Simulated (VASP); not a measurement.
# CsH (I4/mmm) in VASP: notebook, part 2 of 2

VASP 6.6.1.

### Step 3. Single point, r2SCAN (strain +0.080 along x and y, +0.040 along z)

POSCAR

```
CsH
1.0
    0.0000000000      3.4430400000      3.3155200000
    3.4430400000      0.0000000000      3.3155200000
    3.4430400000      3.4430400000      0.0000000000
Cs H
1 1
Direct
    0.0000000000      0.0000000000      0.0000000000
    0.5000000000      0.5000000000      0.5000000000
```

INCAR.step1

```
SYSTEM = CsH
ALGO     = Normal         ! electronic algorithm
EDIFF    = 1E-4           ! SCF threshold, eV
ENCUT    = 520            ! plane-wave cutoff, eV
GGA      = PE             ! functional
ISMEAR   = 0              ! smearing method
LASPH    = .True.         ! aspherical terms in the spheres
LCHARG   = .False.        ! write CHGCAR
LREAL    = .False.        ! projectors in reciprocal space
LWAVE    = .True.         ! write WAVECAR
NBANDS   = 12             ! bands
NELM     = 80             ! most SCF steps
PREC     = Accurate       ! precision mode
SIGMA    = 0.05           ! smearing width, eV
```

INCAR.step2

```
SYSTEM = CsH
ALGO     = Normal         ! electronic algorithm
EDIFF    = 1E-7           ! SCF threshold, eV
ENCUT    = 520            ! plane-wave cutoff, eV
ISIF     = 2              ! what is computed and relaxed
ISMEAR   = 0              ! smearing method
ISTART   = 1            
LASPH    = .True.         ! aspherical terms in the spheres
LCHARG   = .False.        ! write CHGCAR
LMIXTAU  = .True.       
LREAL    = .False.        ! projectors in reciprocal space
LWAVE    = .False.        ! write WAVECAR
METAGGA  = R2SCAN         ! meta-GGA
NBANDS   = 12             ! bands
NELM     = 80             ! most SCF steps
PREC     = Accurate       ! precision mode
SIGMA    = 0.05           ! smearing width, eV
```

KPOINTS

```
k-points
0
Gamma
  6 6 6
  0 0 0
```

Potentials or basis: VASP PAW PBE potentials, release 64 (Cs_sv, H).

Command:

```
> cat potpaw_PBE.64/Cs_sv/POTCAR potpaw_PBE.64/H/POTCAR > POTCAR
> cp INCAR.step1 INCAR
> mpirun -np 1 vasp_std > vasp.out
> cp INCAR.step2 INCAR
> mpirun -np 1 vasp_std > vasp.out
```

OUTCAR:

```text
SYSTEM = CsH
   EDIFF = 1E-7
   ENCUT = 520
   ISIF = 2
   ISMEAR = 0
   ISTART = 1
   LASPH = .True.
   LREAL = .False.
   METAGGA = R2SCAN
   NELM = 80
   PREC = Accurate

 ion  position               nearest neighbor table
   1  0.000  0.000  0.000-
   2  0.500  0.500  0.500-

  LATTYP: Found a body centered tetragonal cell.
 ALAT       =     4.8691938638
 C/A-ratio  =     1.3618352823

  Lattice vectors:

 A1 = (   0.0000000000,  -3.4430400000,  -3.3155200000)
 A2 = (   0.0000000000,   3.4430400000,  -3.3155200000)
 A3 = (   3.4430400000,   0.0000000000,   3.3155200000)

Analysis of symmetry for initial positions (statically):
=====================================================================
 Subroutine PRICEL returns:
 Original cell was already a primitive cell.

 Routine SETGRP: Setting up the symmetry group for a
 body centered tetragonal supercell.

 Subroutine GETGRP returns: Found 16 space group operations
 (whereof 16 operations were pure point group operations)
 out of a pool of 16 trial point group operations.

The static configuration has the point symmetry D_4h.

Analysis of symmetry for dynamics (positions and initial velocities):
=====================================================================
 Subroutine PRICEL returns:
 Original cell was already a primitive cell.

 Routine SETGRP: Setting up the symmetry group for a
 body centered tetragonal supercell.

 Subroutine GETGRP returns: Found 16 space group operations
 (whereof 16 operations were pure point group operations)
 out of a pool of 16 trial point group operations.

The dynamic configuration has the point symmetry D_4h.

 Subroutine INISYM returns: Found 16 space group operations
 (whereof 16 operations are pure point group operations),
 and found     1 'primitive' translations

----------------------------------------------------------------------------------------

                                     Primitive cell

  volume of cell :      78.6078

  direct lattice vectors                    reciprocal lattice vectors
     0.000000000  3.443040000  3.315520000    -0.145220503  0.145220503  0.150805907
     3.443040000  0.000000000  3.315520000     0.145220503 -0.145220503  0.150805907
     3.443040000  3.443040000  0.000000000     0.145220503  0.145220503 -0.150805907

  length of vectors
     4.779874194  4.779874194  4.869193864     0.254794840  0.254794840  0.254794840

  position of ions in fractional coordinates (direct lattice)
     0.000000000  0.000000000  0.000000000
     0.500000000  0.500000000  0.500000000

  ion indices of the primitive-cell ions
   primitive index   ion index
                 1           1
                 2           2

----------------------------------------------------------------------------------------

 KPOINTS: k-points

Automatic generation of k-mesh.
 Grid dimensions read from file:
 generate k-points for:    6    6    6

 Generating k-lattice:

  Cartesian coordinates                     Fractional coordinates (reciprocal lattice)
    -0.024203417  0.024203417  0.025134318     0.166666667  0.000000000  0.000000000
[... 21 lines left out ...]
  0.333333  0.166667  0.000000      8.000000
[... 16 lines left out ...]
  0.333333  0.000000  0.333333      4.000000
  0.500000  0.000000  0.333333     16.000000
 [... further k-points ...]
   k-points           NKPTS =     30   k-points in BZ     NKDIM =     30   number of bands    NBANDS=     12
   number of dos      NEDOS =    301   number of ions     NIONS =      2
   total plane-waves  NPLWV =  46656
   dimension x,y,z NGX =    36 NGY =   36 NGZ =   36
   dimension x,y,z NGXF=    72 NGYF=   72 NGZF=   72
   ions per type =               1   1
   NGX,Y,Z   is equivalent  to a cutoff of  12.52, 12.52, 12.29 a.u.
   NGXF,Y,Z  is equivalent  to a cutoff of  25.04, 25.04, 24.58 a.u.
 SYSTEM =  CsH
   PREC   = accura    normal or accurate (medium, high low for compatibility)
   ISTART =      1    job   : 0-new  1-cont  2-samecut
   ICHARG =      0    charge: 1-file 2-atom 10-const
   ISPIN  =      1    spin polarized calculation?
   LNONCOLLINEAR =      F non collinear calculations
   LSORBIT =      F    spin-orbit coupling
   LASPH  =      T    aspherical Exc in radial PAW
   ENCUT  =  520.0 eV  38.22 Ry    6.18 a.u.   8.89  8.89  9.05*2*pi/ulx,y,z
   NELM   =     80;   NELMIN=  2; NELMDL=  0     # of ELM steps
   EDIFF  = 0.1E-06   stopping-criterion for ELM
   LREAL  =      F    real-space projection
   EDIFFG = 0.1E-05   stopping-criterion for IOM
   NSW    =      0    number of steps for IOM
   IBRION =     -1    ionic relax: 0-MD 1-quasi-New 2-CG
   NFREE  =      0    steps in history (QN), initial steepest desc. (CG)
   ISIF   =      2    stress and relaxation
   ISYM   =      2    0-nonsym 1-usesym 2-fastsym
   POTIM  = 0.5000    time-step for ionic-motion
   TEBEG  =    0.0;   TEEND  =   0.0 temperature during run
   PSTRESS=    0.0 pullay stress
   NELECT =      10.0000    total number of electrons
   NUPDOWN=      -1.0000    fix difference up-down
   EMIN   =  10.00;   EMAX   =-10.00  energy-range for DOS
   EFERMI =   0.00;   METHOD = LEGACY
   ISMEAR =     0;   SIGMA  =   0.05  broadening in eV -4-tet -1-fermi 0-gaus
   EFERMI_NEDOS =   21; number of points for ismear=-14 and -15
   IALGO  =     38    algorithm
   IMIX   =      4    mixing-type and parameters
     AMIX     =   0.40;   BMIX     =  1.00
     AMIX_MAG =   1.60;   BMIX_MAG =  1.00
  volume/ion in A,a.u.               =      39.30       265.24
  Fermi-wavevector in a.u.,A,eV,Ry     =   0.823353  1.555912  9.223535  0.677911
  Thomas-Fermi vector in A             =   1.934849
   LORBIT       =      0    0 simple, 1 ext, 2 COOP (PROOUT), +10 PAW based schemes
   METAGGA = R2SCAN    functional components
   LHFCALC =     F    Hartree Fock is set to
   AEXX    =    0.0000 exact exchange contribution
   IVDW    =     0    specifies the selected vdW correction
   LEPSILON=     F    determine dielectric tensor
   LRPA    =     F    only Hartree local field effects (RPA)
 non-spin polarized calculation
 Gauss-broadening in eV      SIGMA  =   0.05
  energy-cutoff  :      520.00
  volume of cell :       78.61
 maximum number of plane-waves:      2128
   NGX = 17   NGY = 17   NGZ = 19

 number of electron      10.0000002 magnetization

 Free energy of the ion-electron system (eV)
  ---------------------------------------------------
  ext. energy  EPLUGINS =         0.00000000
  ---------------------------------------------------
  free energy    TOTEN  =       -28.92596594 eV

  energy without entropy =      -28.92596594  energy(sigma->0) =      -28.92596594

 E-fermi :  -0.6021     XC(G=0):  -6.8201

 val. band max:       -0.8940285492   @ k =   0.5000   0.0000   0.0000
 cond. band min:       1.9186108637   @ k =   0.5000   0.0000   0.0000
 fundamental gap:      2.8126394129
 Fermi energy:        -0.6021250290

 k-point     1 :       0.0000    0.0000    0.0000
  band No.  band energies     occupation
      1     -23.0010      2.00000
      2      -9.2474      2.00000
      3      -9.2474      2.00000
      4      -9.2100      2.00000
      5      -2.1866      2.00000
      6       4.6856      0.00000
      7       4.6973      0.00000
      8       4.6973      0.00000
      9       4.8442      0.00000
     10       6.1485      0.00000
     11       6.5728      0.00000
     12       8.0111      0.00000
[... 331 lines left out ...]
 k-point    24 :       0.5000    0.0000    0.3333
  band No.  band energies     occupation
      1     -22.9581      2.00000
      2      -9.6079      2.00000
      3      -9.4130      2.00000
      4      -9.3489      2.00000
      5      -1.4358      2.00000
      6       3.0633      0.00000
      7       3.8681      0.00000
      8       5.8280      0.00000
      9       6.1351      0.00000
     10       7.4450      0.00000
     11       7.6422      0.00000
     12       8.1647      0.00000

 [... further k-points ...]

------------------------ aborting loop because EDIFF is reached ----------------------------------------

  FORCE on cell =-STRESS in cart. coord.  units (eV):
  Direction    XX          YY          ZZ          XY          YZ          ZX
  --------------------------------------------------------------------------------------
  -------------------------------------------------------------------------------------
  Total       -0.6774695     -0.6774695     -0.5025590      0.0000000      0.0000000      0.0000000
  in kB      -13.8081201    -13.8081201    -10.2431110      0.0000000      0.0000000      0.0000000
  external PRESSURE =     -12.6197837 kB  Pullay stress =       0.0000000 kB

 VOLUME and BASIS-vectors are now :
 -----------------------------------------------------------------------------
  energy-cutoff  :      520.00
  volume of cell :       78.61
      direct lattice vectors                 reciprocal lattice vectors
     0.000000000  3.443040000  3.315520000    -0.145220503  0.145220503  0.150805907
     3.443040000  0.000000000  3.315520000     0.145220503 -0.145220503  0.150805907
     3.443040000  3.443040000  0.000000000     0.145220503  0.145220503 -0.150805907

 POSITION                                       TOTAL-FORCE (eV/Angst)
 -----------------------------------------------------------------------------------
      0.00000      0.00000      0.00000         0.000000      0.000000      0.000000
      3.44304      3.44304      3.31552         0.000000      0.000000     -0.000000
 -----------------------------------------------------------------------------------
    total drift:                               -0.000000      0.000000      0.000000

  FREE ENERGIE OF THE ION-ELECTRON SYSTEM (eV)
  ---------------------------------------------------
  free  energy   TOTEN  =       -28.9259659372 eV

  energy  without entropy=      -28.9259659372  energy(sigma->0) =      -28.92596594
```

It took 77 s on 1 thread of Intel Xeon 8481C, shared host; peak memory 0.22 GiB.

Results:

```yaml
Free_energy: -28.9260 eV
Pressure: -1.3 GPa
Band_gap_on_the_k_mesh: 2.81 eV
```

Caveat: the cell differs from its parent crystal (strain +0.080 along x and y, +0.040 along z); the PAW data sets were made with another functional, which shifts forces and pressure a little; spin-orbit coupling is left out, which moves the levels of the heavy elements. A k mesh can miss the band edges.
